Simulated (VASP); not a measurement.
# Te2Mo in VASP: further runs, part 2 of 2

VASP 6.6.1. The steps go on from the part before.

**5. Single point, BLYP+D3(BJ)**

This run uses another cell than the first one.

INCAR reads:

```
SYSTEM = Te2Mo
PREC = Accurate ; ENCUT = 520
EDIFF = 1E-6 ; ISMEAR = -1
SIGMA = 0.05 ; LREAL = .False.
LASPH = .True. ; NELM = 100
ALGO = Normal ; ISIF = 2
LWAVE = .False. ; LCHARG = .False.
GGA = B5 ; ALDAX = 1.0
AGGAX = 1.0 ; AGGAC = 1.0
ALDAC = 0.0 ; IVDW = 12
VDW_S6 = 1.0 ; VDW_S8 = 2.6996
VDW_A1 = 0.4298 ; VDW_A2 = 4.2359
NBANDS = 35
```

KPOINTS reads:

```
regular mesh
0
Gamma
  4 8 1
  0 0 0
```

POSCAR reads:

```
Te2Mo
1.0
    6.3616090156      0.0000000000      0.0000000000
    0.0000000000      3.4804030600      0.0000000000
   -0.0857412231      0.0000000000     36.1758904685
Te Mo
4 2
Direct
    0.4292511000      0.7500000000      0.5407035800
    0.5707489000      0.2500000000      0.4592964200
    0.9208478700      0.2500000000      0.5565273200
    0.0791521300      0.7500000000      0.4434726800
    0.1813475600      0.2500000000      0.4974653700
    0.8186524400      0.7500000000      0.5025346300
```

Potentials or basis: VASP PAW PBE potentials, release 64 (Te, Mo_sv).

Command:

```
> cat potpaw_PBE.64/Te/POTCAR potpaw_PBE.64/Mo_sv/POTCAR > POTCAR
> mpirun -np 1 vasp_std > vasp.out
```

OUTCAR:

```text
SYSTEM = Te2Mo
   PREC = Accurate
   ENCUT = 520
   EDIFF = 1E-6
   ISMEAR = -1
   LREAL = .False.
   LASPH = .True.
   NELM = 100
   ISIF = 2
   GGA = B5
   IVDW = 12
 IVDW          = 12

 ion  position               nearest neighbor table
   1  0.429  0.750  0.541-   5 2.82   5 2.82   6 2.84   2 3.54   2 3.54   3 3.62   3 3.62
   2  0.571  0.250  0.459-   6 2.82   6 2.82   5 2.84   1 3.54   1 3.54   4 3.62   4 3.62
[... 777 lines left out ...]
  --------------------------------------------------------------------------------------
  -------------------------------------------------------------------------------------
  Total       0.66427     0.81180     2.97695     0.00000     0.00000    -0.10976
  in kB       1.32873     1.62385     5.95479     0.00000     0.00000    -0.21955
  external pressure =        2.97 kB  Pullay stress =        0.00 kB

 VOLUME and BASIS-vectors are now :
 -----------------------------------------------------------------------------
  energy-cutoff  :      520.00
  volume of cell :      800.97
      direct lattice vectors                 reciprocal lattice vectors
     6.361609016  0.000000000  0.000000000     0.157192936  0.000000000  0.000372566
     0.000000000  3.480403060  0.000000000     0.000000000  0.287323044  0.000000000
    -0.085741223  0.000000000 36.175890469     0.000000000  0.000000000  0.027642720

 POSITION                                       TOTAL-FORCE (eV/Angst)
 -----------------------------------------------------------------------------------
      2.68437      2.61030     19.56043         0.010946     -0.000000      0.306305
      3.59150      0.87010     16.61546        -0.010946      0.000000     -0.306305
      5.81036      0.87010     20.13287        -0.026909     -0.000000      0.514681
      0.46551      2.61030     16.04302         0.026909     -0.000000     -0.514681
      1.11101      0.87010     17.99625         0.175060     -0.000000      0.047967
      5.16486      2.61030     18.17964        -0.175060     -0.000000     -0.047967
 -----------------------------------------------------------------------------------
    total drift:                                0.000000     -0.000000     -0.000000

  FREE ENERGIE OF THE ION-ELECTRON SYSTEM (eV)
  ---------------------------------------------------
  free  energy   TOTEN  =       -36.1643578293 eV

  energy  without entropy=      -36.1562625358  energy(sigma->0) =      -36.16031018
```

OSZICAR:

```text
N       E                     dE             d eps       ncg     rms          rms(c)
DAV:   1     0.442951223837E+03    0.44295E+03   -0.21159E+04  1290   0.105E+03
DAV:   2     0.158836589004E+02   -0.42707E+03   -0.41648E+03  1554   0.231E+02
DAV:   3    -0.298336731366E+02   -0.45717E+02   -0.45044E+02  1372   0.728E+01
DAV:   4    -0.316136573563E+02   -0.17800E+01   -0.17573E+01  1505   0.144E+01
[... 26 lines left out ...]
DAV:  31    -0.304570736407E+02   -0.47538E-07   -0.41469E-05   930   0.330E-02    0.135E-04
DAV:  32    -0.304570736565E+02   -0.15758E-07   -0.32679E-05   930   0.300E-02    0.994E-05
DAV:  33    -0.304570745267E+02   -0.87029E-06   -0.72336E-05   930   0.420E-02    0.132E-04
DAV:  34    -0.304570724668E+02    0.20599E-05   -0.21206E-05   930   0.233E-02    0.597E-05
DAV:  35    -0.304570717950E+02    0.67176E-06   -0.74738E-06   888   0.158E-02
   1 F= -.36164358E+02 E0= -.36160310E+02  d E =-.809529E-02
```

It took 10 min on 1 thread of Intel Xeon 6975P-C (Granite Rapids), shared host; peak memory 0.91 GiB.

Results:

```
Free energy                : -36.1644 eV
Largest force              : 0.515 eV/Å
Band gap on the k mesh     : zero (bands 26 and 27 overlap by 0.17 eV)
Dispersion energy per atom : -0.951 eV
```

Forces in eV/Å, atoms in the order of the input:
```
Te   0.011  0.000  0.306
Te  -0.011  0.000 -0.306
Te  -0.027  0.000  0.515
Te   0.027  0.000 -0.515
Mo   0.175  0.000  0.048
Mo  -0.175  0.000 -0.048
```

Levels at points of the mesh, in eV from the Fermi level:
```
           k point  band 24  band 25  band 26  band 27  band 28  band 29
(0.00, 0.00, 0.00)    -0.61    -0.30     0.18     0.65     1.03     1.70
(0.50, 0.00, 0.00)    -0.79    -0.78    -0.66     0.13     1.06     1.46
(0.00, 0.50, 0.00)    -1.58    -1.37    -1.37     1.16     1.16     1.44
(0.50, 0.50, 0.00)    -1.68    -0.80    -0.80     1.07     1.07     1.89
```

Caveat: there is no dipole correction, which matters where the two faces differ; the PAW data sets were made with another functional, which shifts forces and pressure a little; spin-orbit coupling is left out, which moves the levels of the heavy elements.

**6. Single point, PBE**

This run uses another cell than the first one.

INCAR reads:

```
PREC     = Accurate       # precision mode
ENCUT    = 520            # plane-wave cutoff, eV
EDIFF    = 1E-7           # SCF threshold, eV
ISMEAR   = -1             # smearing method
SIGMA    = 0.05           # smearing width, eV
LREAL    = False          # projectors in reciprocal space
LASPH    = True           # aspherical terms in the spheres
NELM     = 80             # most SCF steps
ALGO     = Normal         # electronic algorithm
ISIF     = 2              # what is computed and relaxed
LWAVE    = False          # write WAVECAR
LCHARG   = False          # write CHGCAR
GGA      = PE             # functional
NBANDS   = 35             # bands
```

KPOINTS reads:

```
Automatic mesh
0
Gamma
  4 8 1
```

POSCAR is that of step 5.

Potentials or basis: VASP PAW PBE potentials, release 64 (Te, Mo_sv).

Command:

```
> cat potpaw_PBE.64/Te/POTCAR potpaw_PBE.64/Mo_sv/POTCAR > POTCAR
> mpirun -np 1 vasp_std > vasp.out
```

Wall time 7.3 min (1 thread of Intel Xeon 6975P-C (Granite Rapids), shared host); peak memory 0.92 GiB.

Results (log left out):

| Item | Value |
| --- | --- |
| Free energy | -35.9637 eV |
| Largest force | 0.261 eV/Å |
| Band gap on the k mesh | zero (bands 26 and 27 overlap by 0.17 eV) |

Forces in eV/Å, atoms in the order of the input:
```
Te   0.048  0.000  0.078
Te  -0.048  0.000 -0.078
Te  -0.015  0.000  0.261
Te   0.015  0.000 -0.261
Mo   0.072  0.000  0.014
Mo  -0.072  0.000 -0.014
```

Levels at points of the mesh, in eV from the Fermi level:
```csv
k point,band 23,band 24,band 25,band 26,band 27,band 28,band 29,band 30
"(0.00, 0.00, 0.00)",-0.93,-0.59,-0.29,0.18,0.65,1.08,1.72,2.13
"(0.50, 0.00, 0.00)",-1.24,-0.79,-0.77,-0.65,0.12,1.09,1.47,1.82
"(0.00, 0.50, 0.00)",-1.59,-1.59,-1.38,-1.38,1.19,1.19,1.45,1.45
"(0.50, 0.50, 0.00)",-1.70,-1.70,-0.84,-0.84,1.10,1.10,1.91,1.91
```

Caveat: there is no dipole correction, which matters where the two faces differ; spin-orbit coupling is left out, which moves the levels of the heavy elements.

**7. Single point, BLYP+D3(BJ)**

INCAR reads:

```
SYSTEM = Te2Mo
PREC = Accurate ; ENCUT = 520
EDIFF = 1E-6 ; ISMEAR = -1
SIGMA = 0.05 ; LREAL = .False.
LASPH = .True. ; NELM = 60
ALGO = Normal ; ISIF = 2
LWAVE = .False. ; LCHARG = .True.
GGA = B5 ; ALDAX = 1.0
AGGAX = 1.0 ; AGGAC = 1.0
ALDAC = 0.0 ; IVDW = 12
VDW_S6 = 1.0 ; VDW_S8 = 2.6996
VDW_A1 = 0.4298 ; VDW_A2 = 4.2359
LELF = .True. ; LVHAR = .True.
NBANDS = 35
```

KPOINTS reads:

```
regular mesh
0
Gamma
  4 8 1
  0 0 0
```

POSCAR: that of step 6 with these lines changed.

```diff
@@ -2,5 +2,5 @@
 1.0
-    6.3616090156      0.0000000000      0.0000000000
-    0.0000000000      3.4804030600      0.0000000000
-   -0.0857412231      0.0000000000     36.1758904685
+    6.4037401044      0.0000000000      0.0000000000
+    0.0000000000      3.5034527586      0.0000000000
+   -0.0863090623      0.0000000000     36.4154728842
 Te Mo
```

Command:

```
> cat potpaw_PBE.64/Te/POTCAR potpaw_PBE.64/Mo_sv/POTCAR > POTCAR
> mpirun -np 1 vasp_std > vasp.out
```

Run time: 9.8 min. Hardware: 1 thread of Intel Xeon 6975P-C (Granite Rapids), shared host; peak memory 0.95 GiB.

It converged, with:

```
Free energy                : -36.1763 eV
Largest force              : 0.195 eV/Å
Band gap on the k mesh     : zero (bands 26 and 27 overlap by 0.15 eV)
Dispersion energy per atom : -0.936 eV
```

Forces in eV/Å, atoms in the order of the input:
```
Te  -0.011  0.000  0.120
Te   0.011  0.000 -0.120
Te  -0.018  0.000  0.194
Te   0.018  0.000 -0.194
Mo   0.104  0.000  0.026
Mo  -0.104  0.000 -0.026
```

Levels at points of the mesh, in eV from the Fermi level:
| k point | band 22 | band 23 | band 24 | band 25 | band 26 | band 27 | band 28 | band 29 | band 30 | band 31 |
| --- | --- | --- | --- | --- | --- | --- | --- | --- | --- | --- |
| (0.00, 0.00, 0.00) | -1.26 | -0.90 | -0.60 | -0.29 | 0.16 | 0.64 | 0.99 | 1.66 | 2.11 | 2.14 |
| (0.50, 0.00, 0.00) | -1.24 | -1.21 | -0.77 | -0.77 | -0.65 | 0.14 | 1.02 | 1.43 | 1.75 | 2.69 |
| (0.00, 0.50, 0.00) | -2.41 | -1.55 | -1.55 | -1.35 | -1.35 | 1.13 | 1.13 | 1.42 | 1.42 | 1.97 |
| (0.50, 0.50, 0.00) | -2.17 | -1.65 | -1.65 | -0.78 | -0.78 | 1.04 | 1.04 | 1.85 | 1.85 | 2.27 |

Caveat: there is no dipole correction, which matters where the two faces differ; the PAW data sets were made with another functional, which shifts forces and pressure a little; spin-orbit coupling is left out, which moves the levels of the heavy elements.

**8. Overview**

| level | potentials or basis | cell | cutoff (eV) | second try | gap on the mesh (eV) | largest force (eV/Å) |
| --- | --- | --- | --- | --- | --- | --- |
| LDA | VASP PAW LDA potentials, release 64 (Te, Mo_sv) | a = 6.404, b = 3.503, c = 36.416 Å, angles 90.0, 90.1, 90.0°, 6 atoms | 520 | - | none | 0.73 |
| LDA | VASP PAW LDA potentials, release 64 (Te, Mo_sv) | a = 6.445, b = 3.526, c = 36.652 Å, angles 90.0, 90.1, 90.0°, 6 atoms | 520 | - | none | 1.01 |
| b88 exchange, pbe correlation | VASP PAW PBE potentials, release 64 (Te, Mo_sv) | a = 6.362, b = 3.480, c = 36.176 Å, angles 90.0, 90.1, 90.0°, 6 atoms | 500 | crashed | none | 0.24 |
| BLYP+D3(BJ) | VASP PAW PBE potentials, release 64 (Te, Mo_sv) | a = 6.362, b = 3.480, c = 36.176 Å, angles 90.0, 90.1, 90.0°, 6 atoms | 520 | - | none | 0.52 |
| PBE | VASP PAW PBE potentials, release 64 (Te, Mo_sv) | a = 6.362, b = 3.480, c = 36.176 Å, angles 90.0, 90.1, 90.0°, 6 atoms | 520 | - | none | 0.26 |
| BLYP+D3(BJ) | VASP PAW PBE potentials, release 64 (Te, Mo_sv) | a = 6.404, b = 3.503, c = 36.416 Å, angles 90.0, 90.1, 90.0°, 6 atoms | 520 | - | none | 0.20 |

Alike in all rows: task single point; no spin polarisation; k mesh 4 × 8 × 1; smearing fermi-dirac 0.05 eV.

Caveats: there is no dipole correction, which matters where the two faces differ; spin-orbit coupling is left out, which moves the levels of the heavy elements; the PAW data sets were made with another functional, which shifts forces and pressure a little (at least some runs).

Absolute energies hang on the potentials; compare differences alone.
